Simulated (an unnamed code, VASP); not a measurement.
Sn3O: VASP beside the unnamed code

```
CELL_PARAMETERS angstrom
6.05374 0.00000 0.00000
-3.02687 5.24269 0.00000
0.00000 0.00000 5.78484
ATOMIC_POSITIONS crystal
Sn 0.33392 0.00000 0.00000
Sn 0.33392 0.33392 0.50000
Sn 0.00000 0.33392 0.00000
Sn 0.66608 0.00000 0.50000
Sn 0.66608 0.66608 0.00000
Sn 0.00000 0.66608 0.50000
O 0.33333 0.66667 0.25000
O 0.66667 0.33333 0.75000
```

Alike in both runs: functional PBE; k mesh 6 × 6 × 6; occupations gaussian, width 0.1 eV; no spin polarisation.

The unnamed code relaxed the structure, and its values are those at the end. VASP's run is a single point on that final structure, the one shown.

|  | VASP | unnamed code |
| --- | --- | --- |
| version | VASP 6.6.1 | unnamed code |
| potentials or method | VASP PAW PBE potentials, release 64 (Sn_d, O) | scalar-relativistic, plane waves, PAW |
| plane-wave cutoff (eV) | 520 | 420 |
| valence electrons in the cell | 96 | 96 |

```tsv
	VASP	unnamed code	unnamed code less VASP
gap on the k mesh at the Fermi level (eV)	none	none	-
pressure (GPa)	0.0	0.0	+0.03
```

A gap of «none» marks a metal or a gap that the smearing closes.

Cost of the runs:

- unnamed code: 147 s of wall time on 2 threads of an Arm Neoverse V2, started by `dft run input.yaml --threads 2 --pin off --max-ram 7168MiB --backend cpu --events-out ev --progress --plain --runs-dir out`.

Each time is that of a single run on a shared host, so it is rough. The unnamed code's time covers its whole relaxation, of 11 steps. The unnamed code was a development build. These times show the scale of the cost.
